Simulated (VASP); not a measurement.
# CsPbCl3 (C2) in VASP: notebook

CsPbCl3 is run at these levels: PBEsol; tasks: single point.

Program: VASP 6.6.1. These are calculated values, not measurements. Logs are shortened: lines on timing, memory, paths and dates and some standing lists are left out, and cuts for length are marked.

### Step 1. The cell of the first run

The typed cell holds 5 atoms: a = 5.488 Å, b = 5.488 Å, c = 5.884 Å, α = 88.68°, β = 88.68°, γ = 92.76°.

### Step 2. Single point, PBEsol (strain -0.1000 x Voigt [0, 0, 0, 1, 0, 0])

The input, INCAR:

```
SYSTEM = CsPbCl3
  PREC = Accurate
  ENCUT = 520
  EDIFF = 1E-6
  ISMEAR = 0
  SIGMA = 0.05
  LREAL = .False.
  LASPH = .True.
  NELM = 80
  ALGO = Normal
  ISIF = 2
  LWAVE = .False.
  LCHARG = .False.
  GGA = PS
  NBANDS = 30
```

The input, KPOINTS:

```
regular mesh
0
Gamma
  6 6 6
  0 0 0
```

The input, POSCAR:

```
CsPbCl3
1.0
    3.9732055433      2.1317415331      3.1290985734
   -3.9732055433      2.1317415331      3.1290985734
    0.0000000000     -4.7500523368      3.4731882669
Cs Pb Cl
1 1 3
Direct
    0.5000000000      0.5000000000      0.5000000000
    0.0000000000      0.0000000000      0.0000000000
    0.5000000000      0.0001652038      0.9998347962
    0.0001652038      0.9998347962      0.5000000000
    0.9998347962      0.5000000000      0.0001652038
```

Potentials or basis: VASP PAW PBE potentials, release 64 (Cs_sv, Pb_d, Cl).

Run with:

```console
> cat potpaw_PBE.64/Cs_sv/POTCAR potpaw_PBE.64/Pb_d/POTCAR potpaw_PBE.64/Cl/POTCAR > POTCAR
> mpirun -np 1 vasp_std > vasp.out
```

OUTCAR:

```text
SYSTEM = CsPbCl3
   PREC = Accurate
   ENCUT = 520
   EDIFF = 1E-6
   ISMEAR = 0
   LREAL = .False.
   LASPH = .True.
   NELM = 80
   ISIF = 2
   GGA = PS

 ion  position               nearest neighbor table
   1  0.500  0.500  0.500-
   2  0.000  0.000  0.000-   3 2.74   5 2.74   5 2.74   3 2.74   4 2.94   4 2.94
   3  0.500  0.000  1.000-   2 2.74   2 2.74
   4  0.000  1.000  0.500-   2 2.94   2 2.94
   5  1.000  0.500  0.000-   2 2.74   2 2.74

  LATTYP: Found a base centered monoclinic cell.
 ALAT       =     7.5724711544
 B/A-ratio  =     1.0493814931
 C/A-ratio  =     0.7770764501
 COS(beta)  =    -0.0333067845

  Lattice vectors:

 A1 = (  -3.9732055433,  -2.1317415331,  -3.1290985734)
 A2 = (   3.9732055433,  -2.1317415331,  -3.1290985734)
 A3 = (   0.0000000000,  -4.7500523368,   3.4731882669)

Analysis of symmetry for initial positions (statically):
=====================================================================
 Subroutine PRICEL returns:
 Original cell was already a primitive cell.

 Routine SETGRP: Setting up the symmetry group for a
 base centered monoclinic supercell.

 Subroutine GETGRP returns: Found  2 space group operations
 (whereof  2 operations were pure point group operations)
 out of a pool of  4 trial point group operations.

The static configuration has the point symmetry C_2 .

Analysis of symmetry for dynamics (positions and initial velocities):
=====================================================================
 Subroutine PRICEL returns:
 Original cell was already a primitive cell.

 Routine SETGRP: Setting up the symmetry group for a
 base centered monoclinic supercell.

 Subroutine GETGRP returns: Found  2 space group operations
 (whereof  2 operations were pure point group operations)
 out of a pool of  4 trial point group operations.

The dynamic configuration has the point symmetry C_2 .

 Subroutine INISYM returns: Found  2 space group operations
 (whereof  2 operations are pure point group operations),
 and found     1 'primitive' translations

----------------------------------------------------------------------------------------

                                     Primitive cell

  volume of cell :     176.9453

  direct lattice vectors                    reciprocal lattice vectors
     3.973205543  2.131741533  3.129098573     0.125842974  0.077988460  0.106659714
    -3.973205543  2.131741533  3.129098573    -0.125842974  0.077988460  0.106659714
     0.000000000 -4.750052337  3.473188267     0.000000000 -0.140524245  0.095734079

  length of vectors
     5.488346029  5.488346029  5.884389003     0.182469035  0.182469035  0.170035518

  position of ions in fractional coordinates (direct lattice)
     0.500000000  0.500000000  0.500000000
     0.000000000  0.000000000  0.000000000
     0.500000000  0.000165204  0.999834796
     0.000165204  0.999834796  0.500000000
     0.999834796  0.500000000  0.000165204

  ion indices of the primitive-cell ions
   primitive index   ion index
                 1           1
                 2           2
                 3           3
                 4           4
                 5           5

----------------------------------------------------------------------------------------

 KPOINTS: regular mesh

Automatic generation of k-mesh.
 Grid dimensions read from file:
 generate k-points for:    6    6    6

 Generating k-lattice:

  Cartesian coordinates                     Fractional coordinates (reciprocal lattice)
     0.020973829  0.012998077  0.017776619     0.166666667  0.000000000  0.000000000
    -0.020973829  0.012998077  0.017776619     0.000000000  0.166666667  0.000000000
     0.000000000 -0.023420708  0.015955680     0.000000000  0.000000000  0.166666667

  Length of vectors
     0.030411506  0.030411506  0.028339253

  Shift w.r.t. Gamma in fractional coordinates (k-lattice)
     0.000000000  0.000000000  0.000000000

 Subroutine IBZKPT returns following result:
 ===========================================

 Found     68 irreducible k-points:

 Following reciprocal coordinates:
            Coordinates               Weight
  0.000000  0.000000  0.000000      1.000000
  0.166667  0.000000  0.000000      4.000000
  0.333333 -0.000000 -0.000000      4.000000
  0.500000  0.000000 -0.000000      2.000000
  0.166667  0.166667 -0.000000      2.000000
  0.333333  0.166667 -0.000000      4.000000
[... 16 lines left out ...]
 -0.333333  0.166667  0.166667      4.000000
 -0.166667  0.166667  0.166667      4.000000
 [... further k-points ...]
   k-points           NKPTS =     68   k-points in BZ     NKDIM =     68   number of bands    NBANDS=     30
   number of dos      NEDOS =    301   number of ions     NIONS =      5
   total plane-waves  NPLWV =  84672
   dimension x,y,z NGX =    42 NGY =   42 NGZ =   48
   dimension x,y,z NGXF=    84 NGYF=   84 NGZF=   96
   ions per type =               1   1   3
   NGX,Y,Z   is equivalent  to a cutoff of  12.72, 12.72, 13.56 a.u.
   NGXF,Y,Z  is equivalent  to a cutoff of  25.44, 25.44, 27.12 a.u.
 SYSTEM =  CsPbCl3
   PREC   = accura    normal or accurate (medium, high low for compatibility)
   ISTART =      0    job   : 0-new  1-cont  2-samecut
   ICHARG =      2    charge: 1-file 2-atom 10-const
   ISPIN  =      1    spin polarized calculation?
   LNONCOLLINEAR =      F non collinear calculations
   LSORBIT =      F    spin-orbit coupling
   LASPH  =      T    aspherical Exc in radial PAW
   ENCUT  =  520.0 eV  38.22 Ry    6.18 a.u.  10.20 10.20 10.94*2*pi/ulx,y,z
   NELM   =     80;   NELMIN=  2; NELMDL= -5     # of ELM steps
   EDIFF  = 0.1E-05   stopping-criterion for ELM
   LREAL  =      F    real-space projection
   EDIFFG = 0.1E-04   stopping-criterion for IOM
   NSW    =      0    number of steps for IOM
   IBRION =     -1    ionic relax: 0-MD 1-quasi-New 2-CG
   NFREE  =      0    steps in history (QN), initial steepest desc. (CG)
   ISIF   =      2    stress and relaxation
   ISYM   =      2    0-nonsym 1-usesym 2-fastsym
   POTIM  = 0.5000    time-step for ionic-motion
   TEBEG  =    0.0;   TEEND  =   0.0 temperature during run
   PSTRESS=    0.0 pullay stress
   NELECT =      44.0000    total number of electrons
   NUPDOWN=      -1.0000    fix difference up-down
   EMIN   =  10.00;   EMAX   =-10.00  energy-range for DOS
   EFERMI =   0.00;   METHOD = LEGACY
   ISMEAR =     0;   SIGMA  =   0.05  broadening in eV -4-tet -1-fermi 0-gaus
   EFERMI_NEDOS =   21; number of points for ismear=-14 and -15
   IALGO  =     38    algorithm
   IMIX   =      4    mixing-type and parameters
     AMIX     =   0.40;   BMIX     =  1.00
     AMIX_MAG =   1.60;   BMIX_MAG =  1.00
  volume/ion in A,a.u.               =      35.39       238.82
  Fermi-wavevector in a.u.,A,eV,Ry     =   1.029468  1.945412 14.419505  1.059804
  Thomas-Fermi vector in A             =   2.163517
   LORBIT       =      0    0 simple, 1 ext, 2 COOP (PROOUT), +10 PAW based schemes
   GGA     = PS    functional components
   LHFCALC =     F    Hartree Fock is set to
   AEXX    =    0.0000 exact exchange contribution
   IVDW    =     0    specifies the selected vdW correction
   LEPSILON=     F    determine dielectric tensor
   LRPA    =     F    only Hartree local field effects (RPA)
 non-spin polarized calculation
 Gauss-broadening in eV      SIGMA  =   0.05
  energy-cutoff  :      520.00
  volume of cell :      176.95
 maximum number of plane-waves:      4783
 NGX is ok and might be reduce to    42

 number of electron      43.9999988 magnetization

 Free energy of the ion-electron system (eV)
  ---------------------------------------------------
  ext. energy  EPLUGINS =         0.00000000
  ---------------------------------------------------
  free energy    TOTEN  =       -18.28696988 eV

  energy without entropy =      -18.28696988  energy(sigma->0) =      -18.28696988

 E-fermi :   1.9121     XC(G=0):  -7.9840

 val. band max:        1.7041856303   @ k =   0.5000   0.5000   0.5000
 cond. band min:       3.1452081287   @ k =   0.5000   0.5000   0.5000
 fundamental gap:      1.4410224984
 Fermi energy:         1.9120727442

 k-point     1 :       0.0000    0.0000    0.0000
  band No.  band energies     occupation
      1     -19.6656      2.00000
      2     -15.1775      2.00000
      3     -15.0746      2.00000
      4     -14.8693      2.00000
      5     -14.8554      2.00000
      6     -14.8403      2.00000
[... 22 lines left out ...]
     29       7.0085      0.00000
     30       7.9395      0.00000

 k-point     2 :       0.1667    0.0000    0.0000
  band No.  band energies     occupation
      1     -19.6648      2.00000
      2     -15.1560      2.00000
      3     -15.0591      2.00000
      4     -14.8696      2.00000
      5     -14.8556      2.00000
      6     -14.8408      2.00000
[... 22 lines left out ...]
     29       7.2649      0.00000
     30       7.3682      0.00000

 k-point     3 :       0.3333   -0.0000   -0.0000
  band No.  band energies     occupation
      1     -19.6634      2.00000
      2     -15.1313      2.00000
      3     -15.0062      2.00000
      4     -14.8701      2.00000
      5     -14.8561      2.00000
      6     -14.8416      2.00000
[... 22 lines left out ...]
     29       7.2554      0.00000
     30       7.8523      0.00000

 k-point     4 :       0.5000    0.0000   -0.0000
  band No.  band energies     occupation
      1     -19.6627      2.00000
      2     -15.1254      2.00000
      3     -14.9713      2.00000
      4     -14.8704      2.00000
      5     -14.8564      2.00000
      6     -14.8419      2.00000
[... 22 lines left out ...]
     29       7.3585      0.00000
     30       8.4097      0.00000

 k-point     5 :       0.1667    0.1667   -0.0000
  band No.  band energies     occupation
      1     -19.6641      2.00000
      2     -15.1272      2.00000
      3     -15.0506      2.00000
      4     -14.8699      2.00000
      5     -14.8559      2.00000
      6     -14.8413      2.00000
[... 22 lines left out ...]
     29       7.2500      0.00000
     30       7.4860      0.00000
[... 526 lines left out ...]
     29       7.4694      0.00000
     30       7.8657      0.00000

 k-point    22 :       0.5000    0.1667    0.1667
  band No.  band energies     occupation
      1     -19.6619      2.00000
      2     -15.0822      2.00000
      3     -14.9605      2.00000
      4     -14.8707      2.00000
      5     -14.8568      2.00000
      6     -14.8424      2.00000
[... 22 lines left out ...]
     29       7.5664      0.00000
     30       8.1396      0.00000

 k-point    23 :      -0.3333    0.1667    0.1667
  band No.  band energies     occupation
      1     -19.6626      2.00000
      2     -15.0896      2.00000
      3     -14.9956      2.00000
      4     -14.8705      2.00000
      5     -14.8566      2.00000
      6     -14.8421      2.00000
[... 22 lines left out ...]
     29       7.4148      0.00000
     30       7.9332      0.00000

 k-point    24 :      -0.1667    0.1667    0.1667
  band No.  band energies     occupation
      1     -19.6639      2.00000
      2     -15.1263      2.00000
      3     -15.0395      2.00000
      4     -14.8700      2.00000
      5     -14.8561      2.00000
      6     -14.8413      2.00000
[... 22 lines left out ...]
     29       7.3704      0.00000
     30       7.4516      0.00000

 [... further k-points ...]

------------------------ aborting loop because EDIFF is reached ----------------------------------------

  FORCE on cell =-STRESS in cart. coord.  units (eV):
  Direction    XX          YY          ZZ          XY          YZ          ZX
  --------------------------------------------------------------------------------------
  -------------------------------------------------------------------------------------
  Total        1.2947644     -0.6283959      0.2978870      0.0000000      1.8395359      0.0000000
  in kB       11.7236359     -5.6899038      2.6972615      0.0000000     16.6563499      0.0000000
  external PRESSURE =       2.9103312 kB  Pullay stress =       0.0000000 kB

 VOLUME and BASIS-vectors are now :
 -----------------------------------------------------------------------------
  energy-cutoff  :      520.00
  volume of cell :      176.95
      direct lattice vectors                 reciprocal lattice vectors
     3.973205543  2.131741533  3.129098573     0.125842974  0.077988460  0.106659714
    -3.973205543  2.131741533  3.129098573    -0.125842974  0.077988460  0.106659714
     0.000000000 -4.750052337  3.473188267     0.000000000 -0.140524245  0.095734079

 POSITION                                       TOTAL-FORCE (eV/Angst)
 -----------------------------------------------------------------------------------
      0.00000     -0.24328      4.86569        -0.000051     -0.000000      0.000000
      0.00000      0.00000      0.00000         0.000366     -0.000000      0.000000
      1.98595     -3.68304      5.03768        -0.000006      0.000221     -0.000216
     -3.97189     -0.24328      4.86569        -0.000303     -0.000000      0.000000
      1.98595      3.19648      4.69370        -0.000006     -0.000221      0.000216
 -----------------------------------------------------------------------------------
    total drift:                                0.000014     -0.000000      0.000000

  FREE ENERGIE OF THE ION-ELECTRON SYSTEM (eV)
  ---------------------------------------------------
  free  energy   TOTEN  =       -18.2869698820 eV

  energy  without entropy=      -18.2869698820  energy(sigma->0) =      -18.28696988
```

Wall time 5.4 min (1 thread of Intel Xeon Platinum 8275CL at 3.00GHz (Skylake/Cascade Lake), shared host); peak memory 0.49 GiB.

Results:

* Free energy: -18.2870 eV
* Pressure: 0.3 GPa
* Band gap on the k mesh: 1.44 eV

Caveat: the cell differs from its parent crystal (strain -0.1000 x Voigt [0, 0, 0, 1, 0, 0]); the PAW data sets were made with another functional, which shifts forces and pressure a little; spin-orbit coupling is left out, which moves the levels of the heavy elements. A k mesh can miss the band edges.

### Step 3. Single point, PBEsol (strain +0.1000 x Voigt [0, 0, 0, 1, 0, 0])

The input, INCAR:

```
SYSTEM = CsPbCl3
PREC = Accurate
ENCUT = 520
EDIFF = 1E-6
ISMEAR = 0
SIGMA = 0.05
LREAL = .FALSE.
LASPH = .TRUE.
NELM = 80
ALGO = Normal
ISIF = 2
LWAVE = .FALSE.
LCHARG = .FALSE.
GGA = PS
NBANDS = 30
```

The input, KPOINTS:

```
Automatic mesh
0
G
  6 6 6
  0 0 0
```

POSCAR: that of step 2 with these lines changed.

```diff
@@ -2,5 +2,5 @@
 1.0
-    3.9732055433      2.1317415331      3.1290985734
-   -3.9732055433      2.1317415331      3.1290985734
-    0.0000000000     -4.7500523368      3.4731882669
+    3.9732055433      2.4561210469      3.3584917024
+   -3.9732055433      2.4561210469      3.3584917024
+    0.0000000000     -4.4256728230      3.0144020089
 Cs Pb Cl
```

Potentials or basis: VASP PAW PBE potentials, release 64 (Cs_sv, Pb_d, Cl).

Run with:

```console
> cat potpaw_PBE.64/Cs_sv/POTCAR potpaw_PBE.64/Pb_d/POTCAR potpaw_PBE.64/Cl/POTCAR > POTCAR
> mpirun -np 1 vasp_std > vasp.out
```

Run time: 5.2 min. Hardware: 1 thread of Intel Xeon Platinum 8275CL at 3.00GHz (Skylake/Cascade Lake), shared host; peak memory 0.51 GiB.

It converged, with:

```
Free energy            : -18.2678 eV
Pressure               : 0.3 GPa
Band gap on the k mesh : 1.49 eV
```

Stress tensor (GPa, compression positive):
```
-0.81  0.00  0.00
 0.00  1.52 -2.14
 0.00 -2.14  0.27
```

Levels at points of the mesh, in eV from the valence-band top:
```tsv
k point	band 18	band 19	band 20	band 21	band 22	band 23	band 24	band 25	band 26	band 27
(0.00, 0.00, 0.00)	-2.75	-2.62	-2.56	-2.50	-2.44	3.16	4.07	4.27	4.90	5.12
(0.50, 0.00, 0.00)	-2.75	-2.70	-2.66	-2.59	-1.89	2.77	4.46	4.84	5.06	5.39
(0.50, 0.50, 0.00)	-2.77	-2.77	-2.72	-2.25	-1.16	2.28	2.41	5.22	5.43	5.53
(0.00, 0.00, 0.50)	-2.95	-2.74	-2.74	-2.54	-1.37	3.12	4.59	4.68	4.96	5.38
(0.50, 0.00, 0.50)	-2.80	-2.78	-2.78	-2.24	-0.67	2.09	2.69	4.40	5.25	5.68
(0.50, 0.50, 0.50)	-2.76	-2.25	-2.22	-2.21	0.00	1.49	1.66	2.16	4.93	5.32
```

Caveat: the cell differs from its parent crystal (strain +0.1000 x Voigt [0, 0, 0, 1, 0, 0]); the PAW data sets were made with another functional, which shifts forces and pressure a little; spin-orbit coupling is left out, which moves the levels of the heavy elements. A k mesh can miss the band edges.
